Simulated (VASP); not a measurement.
Set up this calculation in VASP 6.6.1, as the native input.

- Task: single point
- Functional: PBEsol
- Potentials or basis: VASP PAW PBE potentials, release 64 (Si, Mo_sv)
- Cutoff: 520 eV
- k mesh: 14 × 14 × 14
- Occupations: gaussian, width 0.15 eV
- Spin: no spin polarisation
- Dipole correction: no
- Further INCAR settings: ALGO = Normal; EDIFF = 1e-06; NBANDS = 18

The structure of Si2Mo lies in POSCAR:

```
Si2Mo
1.0
   -1.6157626185      1.6310631162      3.9601595299
    1.5860646490     -1.5917481067      3.9320115390
    1.6336673982      1.6096528864     -3.9441243066
Si Mo
2 1
Direct
    0.3438507145      0.3306014684      0.0031021449
    0.6671486302      0.6718181892      0.0066355750
   -0.0109993447     -0.0024196577     -0.0097377199
```

This cell differs from its parent crystal: atoms moved at random and the cell strained at random.

The input as run:

INCAR

```
  ALGO = Normal
  EDIFF = 1E-6
  ENCUT = 520
  GGA = PS
  ISIF = 2
  ISMEAR = 0
  LASPH = True
  LCHARG = False
  LREAL = False
  LWAVE = False
  NBANDS = 18
  NELM = 100
  PREC = Accurate
  SIGMA = 0.15
```

KPOINTS

```
k-points
0
Gamma
  14 14 14
```

Potentials or basis: VASP PAW PBE potentials, release 64 (Si, Mo_sv).

The run is started by

```console
$ cat potpaw_PBE.64/Si/POTCAR potpaw_PBE.64/Mo_sv/POTCAR > POTCAR
$ mpirun -np 1 vasp_std > vasp.out
```

Results of the run:

* Pressure: -6.4 GPa
* Largest force: 0.461 eV/Å
* Band gap on the k mesh: zero (bands 11 and 12 overlap by 0.88 eV)

Caveat: the cell differs from its parent crystal (atoms moved at random and the cell strained at random); the cell stands under tension; the PAW data sets were made with another functional, which shifts forces and pressure a little.

It took 39 min on 1 thread of Intel Xeon 8259CL (shared host), peak memory 0.99 GiB.
